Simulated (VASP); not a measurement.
# AcP (P6_3mc) in VASP: relaxation of the atoms with PBEsol

Aim: the relaxation of the atoms of AcP with PBEsol.

Program: VASP 6.6.1. These are calculated values, not measurements. Logs are shortened: lines on timing, memory, paths and dates and some standing lists are left out, and cuts for length are marked.

## (1) The cell of the first run

The typed cell holds 4 atoms: a = 5.208 Å, b = 5.208 Å, c = 6.196 Å, α = 90.00°, β = 90.00°, γ = 120.00°.

## (2) Relaxation of the atoms, PBEsol

Contents of INCAR:

```
SYSTEM = AcP
PREC = Accurate ; ENCUT = 450
EDIFF = 1E-7 ; ISMEAR = 0
SIGMA = 0.05 ; LREAL = .FALSE.
LASPH = .TRUE. ; NELM = 200
ALGO = Normal ; ISIF = 2
LWAVE = .FALSE. ; LCHARG = .FALSE.
GGA = PS ; IBRION = 2
NSW = 60 ; EDIFFG = -0.001
GGA_COMPAT = .FALSE. ; NELMIN = 4
LMAXMIX = 6
```

Contents of KPOINTS:

```
regular mesh
0
G
  8 8 6
  0 0 0
```

Contents of POSCAR:

```
AcP
1.0
    5.2078746746      0.0000000001      0.0000000000
   -2.6039373374      4.5101517679      0.0000000000
    0.0000000000      0.0000000000      6.1958403925
Ac P
2 2
Direct
    0.6666666667      0.3333333333      0.0627286151
    0.3333333333      0.6666666667      0.5627286151
    0.6666666667      0.3333333333      0.5624713849
    0.3333333333      0.6666666667      0.0624713849
```

Potentials or basis: VASP PAW PBE potentials, release 64 (Ac, P).

Run with:

```bash
$ cat potpaw_PBE.64/Ac/POTCAR potpaw_PBE.64/P/POTCAR > POTCAR
$ mpirun -np 1 vasp_std > vasp.out
```

OUTCAR:

```text
SYSTEM = AcP
   PREC = Accurate
   ENCUT = 450
   EDIFF = 1E-7
   ISMEAR = 0
   LREAL = .FALSE.
   LASPH = .TRUE.
   NELM = 200
   ISIF = 2
   GGA = PS
   IBRION = 2
   NSW = 60
   EDIFFG = -0.001
   NELMIN = 4

 ion  position               nearest neighbor table
   1  0.667  0.333  0.063-   4 3.01   4 3.01   4 3.01   3 3.10   3 3.10
   2  0.333  0.667  0.563-   3 3.01   3 3.01   3 3.01   4 3.10   4 3.10
   3  0.667  0.333  0.562-   2 3.01   2 3.01   2 3.01   1 3.10   1 3.10
   4  0.333  0.667  0.062-   1 3.01   1 3.01   1 3.01   2 3.10   2 3.10

  LATTYP: Found a hexagonal cell.
 ALAT       =     5.2078746746
 C/A-ratio  =     1.1897061238

  Lattice vectors:

 A1 = (   5.2078746746,   0.0000000001,   0.0000000000)
 A2 = (  -2.6039373374,   4.5101517679,   0.0000000000)
 A3 = (   0.0000000000,   0.0000000000,   6.1958403925)

Analysis of symmetry for initial positions (statically):
=====================================================================
 Subroutine PRICEL returns:
 Original cell was already a primitive cell.

 Routine SETGRP: Setting up the symmetry group for a
 hexagonal supercell.

 Subroutine GETGRP returns: Found 12 space group operations
 (whereof  6 operations were pure point group operations)
 out of a pool of 24 trial point group operations.

The static configuration has the point symmetry C_3v.
 The point group associated with its full space group is C_6v.

Analysis of symmetry for dynamics (positions and initial velocities):
=====================================================================
 Subroutine PRICEL returns:
 Original cell was already a primitive cell.

 Routine SETGRP: Setting up the symmetry group for a
 hexagonal supercell.

 Subroutine GETGRP returns: Found 12 space group operations
 (whereof  6 operations were pure point group operations)
 out of a pool of 24 trial point group operations.

The dynamic configuration has the point symmetry C_3v.
 The point group associated with its full space group is C_6v.

 Subroutine INISYM returns: Found 12 space group operations
 (whereof  6 operations are pure point group operations),
 and found     1 'primitive' translations

----------------------------------------------------------------------------------------

                                     Primitive cell

[... 90 lines left out ...]
   LSORBIT =      F    spin-orbit coupling
   LASPH  =      T    aspherical Exc in radial PAW
   ENCUT  =  450.0 eV  33.07 Ry    5.75 a.u.   9.01  9.01 10.72*2*pi/ulx,y,z
   NELM   =    200;   NELMIN=  4; NELMDL= -5     # of ELM steps
   EDIFF  = 0.1E-06   stopping-criterion for ELM
   LREAL  =      F    real-space projection
   EDIFFG = -.1E-02   stopping-criterion for IOM
   NSW    =     60    number of steps for IOM
   IBRION =      2    ionic relax: 0-MD 1-quasi-New 2-CG
   NFREE  =      1    steps in history (QN), initial steepest desc. (CG)
   ISIF   =      2    stress and relaxation
   ISYM   =      2    0-nonsym 1-usesym 2-fastsym
   POTIM  = 0.5000    time-step for ionic-motion
   TEBEG  =    0.0;   TEEND  =   0.0 temperature during run
   PSTRESS=    0.0 pullay stress
   NELECT =      32.0000    total number of electrons
   NUPDOWN=      -1.0000    fix difference up-down
   EMIN   =  10.00;   EMAX   =-10.00  energy-range for DOS
[... 5 lines left out ...]
     AMIX     =   0.40;   BMIX     =  1.00
     AMIX_MAG =   1.60;   BMIX_MAG =  1.00
  volume/ion in A,a.u.               =      36.38       245.52
  Fermi-wavevector in a.u.,A,eV,Ry     =   0.988115  1.867267 13.284339  0.976371
  Thomas-Fermi vector in A             =   2.119618
   LORBIT       =      0    0 simple, 1 ext, 2 COOP (PROOUT), +10 PAW based schemes
   GGA     = PS    functional components
   LHFCALC =     F    Hartree Fock is set to
   AEXX    =    0.0000 exact exchange contribution
   IVDW    =     0    specifies the selected vdW correction
   LEPSILON=     F    determine dielectric tensor
   LRPA    =     F    only Hartree local field effects (RPA)
 conjugate gradient relaxation of ions
 non-spin polarized calculation
 Gauss-broadening in eV      SIGMA  =   0.05
  energy-cutoff  :      450.00
  volume of cell :      145.53
 maximum number of plane-waves:      3180
 NGX is ok and might be reduce to    36
   NGX = 17   NGY = 17   NGZ = 21

--------------------------------------- Ionic step        1  -------------------------------------------

 number of electron      31.9999996 magnetization

 Free energy of the ion-electron system (eV)
  ---------------------------------------------------
  ext. energy  EPLUGINS =         0.00000000
  ---------------------------------------------------
  free energy    TOTEN  =       -25.34009981 eV

  energy without entropy =      -25.34009981  energy(sigma->0) =      -25.34009981

------------------------ aborting loop because EDIFF is reached ----------------------------------------

  FORCE on cell =-STRESS in cart. coord.  units (eV):
  Direction    XX          YY          ZZ          XY          YZ          ZX
  --------------------------------------------------------------------------------------
  -------------------------------------------------------------------------------------
  Total        0.0007029      0.0007029     -0.0341507     -0.0000000      0.0000000      0.0000000
  in kB        0.0077386      0.0077386     -0.3759744     -0.0000000      0.0000000      0.0000000
  external PRESSURE =      -0.1201658 kB  Pullay stress =       0.0000000 kB
[... 63 lines left out ...]
--------------------------------------- Ionic step        3  -------------------------------------------

 number of electron      31.9999996 magnetization

 Free energy of the ion-electron system (eV)
  ---------------------------------------------------
  ext. energy  EPLUGINS =         0.00000000
  ---------------------------------------------------
  free energy    TOTEN  =       -25.34010390 eV

  energy without entropy =      -25.34010390  energy(sigma->0) =      -25.34010390

 E-fermi :   4.1134     XC(G=0):  -8.7725

 val. band max:        3.9382109175   @ k =   0.0000   0.0000   0.0000
 cond. band min:       4.3001653202   @ k =   0.3750   0.2500   0.0000
 fundamental gap:      0.3619544027
 Fermi energy:         4.1133693629

 k-point     1 :       0.0000    0.0000    0.0000
  band No.  band energies     occupation
      1     -30.4979      2.00000
      2     -30.4603      2.00000
      3     -10.6207      2.00000
      4     -10.4114      2.00000
      5     -10.4114      2.00000
      6     -10.1993      2.00000
[... 541 lines left out ...]
     19       6.3739      0.00000
     20       7.4775      0.00000

 [... further k-points ...]
[... 5 lines left out ...]
  --------------------------------------------------------------------------------------
  -------------------------------------------------------------------------------------
  Total        0.0009402      0.0009402     -0.0341151     -0.0000000      0.0000000      0.0000000
  in kB        0.0103507      0.0103507     -0.3755820     -0.0000000      0.0000000      0.0000000
  external PRESSURE =      -0.1182935 kB  Pullay stress =       0.0000000 kB
[... 19 lines left out ...]
  FREE ENERGIE OF THE ION-ELECTRON SYSTEM (eV)
  ---------------------------------------------------
  free  energy   TOTEN  =       -25.3401039014 eV

  energy  without entropy=      -25.3401039007  energy(sigma->0) =      -25.34010390

 reached required accuracy - stopping structural energy minimisation
```

OSZICAR:

```text
N       E                     dE             d eps       ncg     rms          rms(c)
DAV:   1     0.317113250404E+03    0.31711E+03   -0.11218E+04  1600   0.123E+03
DAV:   2     0.156499746900E+02   -0.30146E+03   -0.29685E+03  2144   0.373E+02
[... 21 lines left out ...]
   2 F= -.25340101E+02 E0= -.25340101E+02  d E =-.141130E-05
       N       E                     dE             d eps       ncg     rms          rms(c)
DAV:   1    -0.253401002807E+02    0.94943E-06   -0.71117E-04  1704   0.157E-01    0.109E-02
DAV:   2    -0.253401039896E+02   -0.37089E-05   -0.45585E-05  2108   0.485E-02    0.512E-03
DAV:   3    -0.253401039409E+02    0.48705E-07   -0.33969E-06  2824   0.112E-02    0.295E-03
DAV:   4    -0.253401039014E+02    0.39476E-07   -0.31461E-07  1612   0.332E-03
   3 F= -.25340104E+02 E0= -.25340104E+02  d E =-.408902E-05
```

CONTCAR:

```text
AcP
   1.00000000000000
     5.2078746746000002    0.0000000001000000    0.0000000000000000
    -2.6039373374000001    4.5101517679000001    0.0000000000000000
     0.0000000000000000    0.0000000000000000    6.1958403925000001
  Ac              P
     2     2
Direct
     0.6666666667000030    0.3333333332999970    0.0626396892533994
     0.3333333332999970    0.6666666667000030    0.5626396892533995
     0.6666666667000030    0.3333333332999970    0.5625603107466001
     0.3333333332999970    0.6666666667000030    0.0625603107466002

  0.00000000E+00  0.00000000E+00  0.00000000E+00
  0.00000000E+00  0.00000000E+00  0.00000000E+00
  0.00000000E+00  0.00000000E+00  0.00000000E+00
  0.00000000E+00  0.00000000E+00  0.00000000E+00
```

Wall time 4.3 min (1 thread of Intel Xeon 8259CL, shared host); peak memory 0.3 GiB.

What came out:

- Free energy: -25.3401 eV
- Energy gained by relaxing: 0.0 meV/atom
- Ionic steps: 3
- Pressure after relaxing: 0.0 GPa
- Band gap on the k mesh: 0.36 eV (least direct gap 0.50 eV)

Final structure:
```cif
data_structure
_symmetry_space_group_name_H-M 'P 1'
_symmetry_Int_Tables_number 1
_cell_length_a 5.2079
_cell_length_b 5.2079
_cell_length_c 6.1958
_cell_angle_alpha 90.000
_cell_angle_beta 90.000
_cell_angle_gamma 120.000
_cell_volume 145.53
loop_
_atom_site_label
_atom_site_type_symbol
_atom_site_fract_x
_atom_site_fract_y
_atom_site_fract_z
_atom_site_occupancy
Ac1 Ac 0.66667 0.33333 0.06264 1
Ac2 Ac 0.33333 0.66667 0.56264 1
P1 P 0.66667 0.33333 0.56256 1
P2 P 0.33333 0.66667 0.06256 1
```

Caveat: the PAW data sets were made with another functional, which shifts forces and pressure a little; spin-orbit coupling is left out, which moves the levels of the heavy elements.
